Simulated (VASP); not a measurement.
BaS3, 8 atoms in the cell. The typed cell holds 8 atoms: a = 7.168 Å, b = 7.226 Å, c = 4.206 Å, α = 88.80°, β = 89.03°, γ = 86.94°. 

- Program: VASP 6.6.1
- Task: single point
- Functional: r2SCAN
- Potentials or basis: VASP PAW PBE potentials, release 64 (Ba_sv, S)
- Cutoff: 520 eV
- k mesh: 3 × 3 × 4, shifted
- Occupations: fermi-dirac, width 0.0971 eV
- Spin: no spin polarisation
- Dipole correction: no
- Further INCAR settings: ALGO = Normal; EDIFF = 1e-07; NBANDS = 38

Potentials or basis: VASP PAW PBE potentials, release 64 (Ba_sv, S).

Command:

```console
$ cat potpaw_PBE.64/Ba_sv/POTCAR potpaw_PBE.64/S/POTCAR > POTCAR
$ cp INCAR.step1 INCAR
$ mpirun -np 1 vasp_std > vasp.out
$ cp INCAR.step2 INCAR
$ mpirun -np 1 vasp_std > vasp.out
```

Hardware: 1 thread of Intel(R) Xeon(R) Platinum 8375C CPU @ 2.90GHz (Ice Lake), with other jobs on the host.

Estimate the wall time of this run.

Wall time 7.6 min on 1 thread of Intel(R) Xeon(R) Platinum 8375C CPU @ 2.90GHz (Ice Lake) (shared host), peak memory 0.39 GiB. Counts: k points 18.
